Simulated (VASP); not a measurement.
# PbS (P6_3mc) in VASP: dielectric tensor with PBE

Aim: the dielectric tensor of PbS with PBE.

Program: VASP 6.6.1. These are calculated values, not measurements. Logs are shortened: lines on timing, memory, paths and dates and some standing lists are left out, and cuts for length are marked.

## Step 1: The cell of the first run

Symmetry: P6_3mc, No. 186, hexagonal system. Conventional cell: a = 4.086 Å, b = 4.086 Å, c = 7.469 Å, α = 90.00°, β = 90.00°, γ = 120.00°. Within 3.8 Å of Pb (site symmetry 3m) lie 6 S at 2.85 to 3.19 Å and 2 Pb at 3.73 Å. S (site symmetry 3m) has 6 Pb at 2.85 to 3.19 Å within 3.8 Å.

## Step 2: Dielectric tensor, PBE

File INCAR:

```
SYSTEM = PbS
  ALGO = Normal
  EDIFF = 1E-8
  ENCUT = 520
  GGA = PE
  ISIF = 2
  ISMEAR = 0
  LASPH = .True.
  LCHARG = .False.
  LEPSILON = .True.
  LREAL = .False.
  LWAVE = .False.
  NELM = 100
  PREC = Accurate
  SIGMA = 0.01
```

File KPOINTS:

```
k-points
0
Gamma
  6 6 4
  0 0 0
```

File POSCAR:

```
PbS
1.0
    2.0429167601     -3.5384929633      0.0000000000
    2.0429167601      3.5384929633      0.0000000000
    0.0000000000      0.0000000000      7.4692077002
Pb S
2 2
Direct
   -0.0000017297      1.0000017297      0.4829158624
    1.0000017297     -0.0000017297      0.9829158624
    0.6666675253      0.3333324747      0.6962841376
    0.3333324747      0.6666675253      0.1962841376
```

Potentials or basis: VASP PAW PBE potentials, release 64 (Pb_d, S).

Started as:

```bash
> cat potpaw_PBE.64/Pb_d/POTCAR potpaw_PBE.64/S/POTCAR > POTCAR
> mpirun -np 1 vasp_std > vasp.out
```

OUTCAR:

```text
SYSTEM = PbS
   EDIFF = 1E-8
   ENCUT = 520
   GGA = PE
   ISIF = 2
   ISMEAR = 0
   LASPH = .True.
   LEPSILON = .True.
   LREAL = .False.
   NELM = 100
   PREC = Accurate

 ion  position               nearest neighbor table
   1  1.000  0.000  0.483-   3 2.85   3 2.85   3 2.85   4 3.19   4 3.19   4 3.19   2 3.73   2 3.73

   2  0.000  1.000  0.983-   4 2.85   4 2.85   4 2.85   3 3.19   3 3.19   3 3.19   1 3.73   1 3.73

   3  0.667  0.333  0.696-   1 2.85   1 2.85   1 2.85   2 3.19   2 3.19   2 3.19
   4  0.333  0.667  0.196-   2 2.85   2 2.85   2 2.85   1 3.19   1 3.19   1 3.19

  LATTYP: Found a base centered orthorhombic cell.
 ALAT       =     4.0858335202
 B/A-ratio  =     1.7320788749
 C/A-ratio  =     1.8280744096

  Lattice vectors:

 A1 = (   2.0429167601,  -3.5384929633,   0.0000000000)
 A2 = (   2.0429167601,   3.5384929633,   0.0000000000)
 A3 = (   0.0000000000,   0.0000000000,   7.4692077002)

Analysis of symmetry for initial positions (statically):
=====================================================================
 Subroutine PRICEL returns:
 Original cell was already a primitive cell.

 Routine SETGRP: Setting up the symmetry group for a
 base centered orthorhombic supercell.

 Subroutine GETGRP returns: Found  4 space group operations
 (whereof  2 operations were pure point group operations)
 out of a pool of  8 trial point group operations.

The static configuration has the point symmetry C_1h.
 The point group associated with its full space group is C_2v.

Analysis of symmetry for dynamics (positions and initial velocities):
=====================================================================
 Subroutine PRICEL returns:
 Original cell was already a primitive cell.

 Routine SETGRP: Setting up the symmetry group for a
 base centered orthorhombic supercell.

 Subroutine GETGRP returns: Found  4 space group operations
 (whereof  2 operations were pure point group operations)
 out of a pool of  8 trial point group operations.

The dynamic configuration has the point symmetry C_1h.
 The point group associated with its full space group is C_2v.

 Subroutine INISYM returns: Found  4 space group operations
 (whereof  2 operations are pure point group operations),
 and found     1 'primitive' translations

----------------------------------------------------------------------------------------

                                     Primitive cell

  volume of cell :     107.9875

  direct lattice vectors                    reciprocal lattice vectors
     2.042916760 -3.538492963  0.000000000     0.244748102 -0.141303093  0.000000000
     2.042916760  3.538492963  0.000000000     0.244748102  0.141303093  0.000000000
     0.000000000  0.000000000  7.469207700     0.000000000  0.000000000  0.133883009

  length of vectors
     4.085883177  4.085883177  7.469207700     0.282609621  0.282609621  0.133883009

  position of ions in fractional coordinates (direct lattice)
     0.999998270  0.000001730  0.482915862
     0.000001730  0.999998270  0.982915862
     0.666667525  0.333332475  0.696284138
     0.333332475  0.666667525  0.196284138

  ion indices of the primitive-cell ions
   primitive index   ion index
                 1           1
                 2           2
                 3           3
                 4           4

----------------------------------------------------------------------------------------

 KPOINTS: k-points

Automatic generation of k-mesh.
 Grid dimensions read from file:
 generate k-points for:    6    6    4

 Generating k-lattice:

  Cartesian coordinates                     Fractional coordinates (reciprocal lattice)
     0.040791350 -0.023550515  0.000000000     0.166666667  0.000000000  0.000000000
     0.040791350  0.023550515  0.000000000     0.000000000  0.166666667  0.000000000
     0.000000000  0.000000000  0.033470752     0.000000000  0.000000000  0.250000000

  Length of vectors
     0.047101603  0.047101603  0.033470752

  Shift w.r.t. Gamma in fractional coordinates (k-lattice)
     0.000000000  0.000000000  0.000000000

 Subroutine IBZKPT returns following result:
 ===========================================

 Found     39 irreducible k-points:

 Following reciprocal coordinates:
            Coordinates               Weight
  0.000000  0.000000  0.000000      1.000000
  0.166667  0.000000  0.000000      4.000000
  0.333333  0.000000  0.000000      4.000000
  0.500000  0.000000  0.000000      2.000000
  0.166667  0.166667  0.000000      2.000000
  0.333333  0.166667  0.000000      4.000000
[... 35 lines left out ...]
   ENCUT  =  520.0 eV  38.22 Ry    6.18 a.u.   7.60  7.60 13.89*2*pi/ulx,y,z
   NELM   =    100;   NELMIN=  2; NELMDL= -5     # of ELM steps
   EDIFF  = 0.1E-07   stopping-criterion for ELM
   LREAL  =      F    real-space projection
   EDIFFG = 0.1E-06   stopping-criterion for IOM
   NSW    =      0    number of steps for IOM
   IBRION =     -1    ionic relax: 0-MD 1-quasi-New 2-CG
   NFREE  =      0    steps in history (QN), initial steepest desc. (CG)
   ISIF   =      2    stress and relaxation
   ISYM   =      2    0-nonsym 1-usesym 2-fastsym
   POTIM  = 0.5000    time-step for ionic-motion
   TEBEG  =    0.0;   TEEND  =   0.0 temperature during run
   PSTRESS=    0.0 pullay stress
   NELECT =      40.0000    total number of electrons
   NUPDOWN=      -1.0000    fix difference up-down
   EMIN   =  10.00;   EMAX   =-10.00  energy-range for DOS
   EFERMI =   0.00;   METHOD = LEGACY
   ISMEAR =     0;   SIGMA  =   0.01  broadening in eV -4-tet -1-fermi 0-gaus
   EFERMI_NEDOS =   21; number of points for ismear=-14 and -15
   IALGO  =     38    algorithm
   IMIX   =      4    mixing-type and parameters
     AMIX     =   0.40;   BMIX     =  1.00
     AMIX_MAG =   1.60;   BMIX_MAG =  1.00
  volume/ion in A,a.u.               =      27.00       182.18
  Fermi-wavevector in a.u.,A,eV,Ry     =   1.175719  2.221787 18.807549  1.382316
  Thomas-Fermi vector in A             =   2.312095
   LORBIT       =      0    0 simple, 1 ext, 2 COOP (PROOUT), +10 PAW based schemes
   GGA     = PE    functional components
   LHFCALC =     F    Hartree Fock is set to
   AEXX    =    0.0000 exact exchange contribution
   IVDW    =     0    specifies the selected vdW correction
   LEPSILON=     T    determine dielectric tensor
   LRPA    =     F    only Hartree local field effects (RPA)
 non-spin polarized calculation
 Gauss-broadening in eV      SIGMA  =   0.01
  energy-cutoff  :      520.00
  volume of cell :      107.99
 maximum number of plane-waves:      2937
   NGX = 15   NGY = 15   NGZ = 27

--------------------------------------- Ionic step        1  -------------------------------------------

 number of electron      40.0000003 magnetization

 E-fermi :   5.5620     XC(G=0):  -9.4902

 val. band max:        5.4692356348   @ k =   0.3333   0.3333   0.0000
 cond. band min:       5.8616790895   @ k =   0.5000   0.0000   0.0000
 fundamental gap:      0.3924434548
 Fermi energy:         5.5619997531

 k-point     1 :       0.0000    0.0000    0.0000
  band No.  band energies     occupation
      1     -11.4841      2.00000
      2     -11.4342      2.00000
      3     -11.4342      2.00000
      4     -11.4198      2.00000
      5     -11.4198      2.00000
      6     -11.3954      2.00000
[... 637 lines left out ...]
     23       8.6050      0.00000
     24       9.0935      0.00000

 [... further k-points ...]

  FORCE on cell =-STRESS in cart. coord.  units (eV):
  Direction    XX          YY          ZZ          XY          YZ          ZX
  --------------------------------------------------------------------------------------
  -------------------------------------------------------------------------------------
  Total        1.2898140      1.2893974      1.1806024      0.0000000      0.0000000      0.0000000
  in kB       19.1365711     19.1303906     17.5162332      0.0000000      0.0000000      0.0000000
  external PRESSURE =      18.5943983 kB  Pullay stress =       0.0000000 kB

 VOLUME and BASIS-vectors are now :
 -----------------------------------------------------------------------------
  energy-cutoff  :      520.00
  volume of cell :      107.99
      direct lattice vectors                 reciprocal lattice vectors
     2.042916760 -3.538492963  0.000000000     0.244748102 -0.141303093  0.000000000
     2.042916760  3.538492963  0.000000000     0.244748102  0.141303093  0.000000000
     0.000000000  0.000000000  7.469207700     0.000000000  0.000000000  0.133883009

 POSITION                                       TOTAL-FORCE (eV/Angst)
 -----------------------------------------------------------------------------------
      2.04292     -3.53848      3.60700         0.000000     -0.000009     -0.058781
      2.04292      3.53848      7.34160         0.000000      0.000009     -0.058781
      2.04292     -1.17950      5.20069         0.000000     -0.000018      0.058781
      2.04292      1.17950      1.46609         0.000000      0.000018      0.058781
 -----------------------------------------------------------------------------------
    total drift:                               -0.000000     -0.000000     -0.000377

  FREE ENERGIE OF THE ION-ELECTRON SYSTEM (eV)
  ---------------------------------------------------
  free  energy   TOTEN  =       -17.2946535258 eV

  energy  without entropy=      -17.2946535258  energy(sigma->0) =      -17.29465353

 HEAD OF MICROSCOPIC STATIC DIELECTRIC TENSOR (INDEPENDENT PARTICLE, excluding Hartree and local field effects)
 ------------------------------------------------------
          11.751209     0.000000     0.000000
           0.000000    11.751467     0.000000
           0.000000     0.000000    14.865519
 ------------------------------------------------------

 Free energy of the ion-electron system (eV)
  ---------------------------------------------------
  ---------------------------------------------------
  free energy    TOTEN  =        -3.22621560 eV

  energy without entropy =       -3.22621560

------------------------ aborting loop because EDIFF is reached ----------------------------------------

--------------------------------------- Ionic step        2  -------------------------------------------

------------------------ aborting loop because EDIFF is reached ----------------------------------------

--------------------------------------- Ionic step        3  -------------------------------------------

 Free energy of the ion-electron system (eV)
  ---------------------------------------------------
  ---------------------------------------------------
  free energy    TOTEN  =        -4.15034854 eV

  energy without entropy =       -4.15034854

------------------------ aborting loop because EDIFF is reached ----------------------------------------

 PIEZOELECTRIC TENSOR FIELD DIRECTION 3  (e Angst)
 -----------------------------------------------------------------------------
    -2.31368  0.00000  0.00000           ( -0.07274  0.00000  0.00000)
     0.00000 -2.31381  0.00000           (  0.00000 -0.07274  0.00000)
     0.00000  0.00000  3.55517           (  0.00000  0.00000 -0.08626)

 PIEZOELECTRIC TENSOR FIELD DIRECTION 3  (C/m^2)
 -----------------------------------------------------------------------------
    -0.34327  0.00000  0.00000
     0.00000 -0.34329  0.00000
     0.00000  0.00000  0.52747

 MACROSCOPIC STATIC DIELECTRIC TENSOR (including local field effects in DFT)
 ------------------------------------------------------
          11.006089     0.000000     0.000000
           0.000000    11.006326     0.000000
           0.000000     0.000000    13.995315
 ------------------------------------------------------

 PIEZOELECTRIC TENSOR (including local field effects)  for field in x, y, z        (e  Angst)
          XX          YY          ZZ          XY          YZ          ZX
  --------------------------------------------------------------------------------
  x     0.00000     0.00000     0.00000     0.00000     0.00000    -1.95450
  y     0.00000     0.00000     0.00000     0.00000    -1.95380     0.00000
  z    -2.31368    -2.31381     3.55517     0.00000     0.00000     0.00000

 PIEZOELECTRIC TENSOR (including local field effects)  for field in x, y, z        (C/m^2)
          XX          YY          ZZ          XY          YZ          ZX
  --------------------------------------------------------------------------------
  x     0.00000     0.00000     0.00000     0.00000     0.00000    -0.28998
  y     0.00000     0.00000     0.00000     0.00000    -0.28988     0.00000
  z    -0.34327    -0.34329     0.52747     0.00000     0.00000     0.00000

 BORN EFFECTIVE CHARGES (including local field effects) (in |e|, cummulative output)
 ---------------------------------------------------------------------------------
 ion    1
    1     3.31330     0.00000     0.00000
    2     0.00000     3.31328     0.00002
    3     0.00000    -0.00007     4.16008
 ion    2
    1     3.31330     0.00000     0.00000
    2     0.00000     3.31328    -0.00002
    3     0.00000     0.00007     4.16008
 ion    3
    1    -3.31330     0.00000     0.00000
    2     0.00000    -3.31328    -0.00006
    3     0.00000     0.00001    -4.16008
 ion    4
    1    -3.31330     0.00000     0.00000
    2     0.00000    -3.31328     0.00006
    3     0.00000    -0.00001    -4.16008
```

Run time: 19 min. Hardware: 1 thread of Intel Xeon Platinum 8488C (Sapphire Rapids), shared host; peak memory 0.52 GiB.

Results:

* Band gap on the k mesh: 0.39 eV (least direct gap 0.95 eV)
* Electronic dielectric tensor (diagonal): 11.01, 11.01, 14.00
* Born charges (mean of the diagonal): Pb +3.60; S -3.60 e

Electronic dielectric tensor:
```
11.01  0.00  0.00
 0.00 11.01  0.00
 0.00  0.00 14.00
```

Born effective charge tensors (e):
atom 1, Pb
```
3.31 0.00 0.00
0.00 3.31 0.00
0.00 0.00 4.16
```
atom 2, Pb
```
3.31 0.00 0.00
0.00 3.31 0.00
0.00 0.00 4.16
```
atom 3, S
```
-3.31  0.00  0.00
 0.00 -3.31  0.00
 0.00  0.00 -4.16
```
atom 4, S
```
-3.31  0.00  0.00
 0.00 -3.31  0.00
 0.00  0.00 -4.16
```

Caveat: the gap is small at this level, which inflates the dielectric constant; spin-orbit coupling is left out, which moves the levels of the heavy elements. A k mesh can miss the band edges.
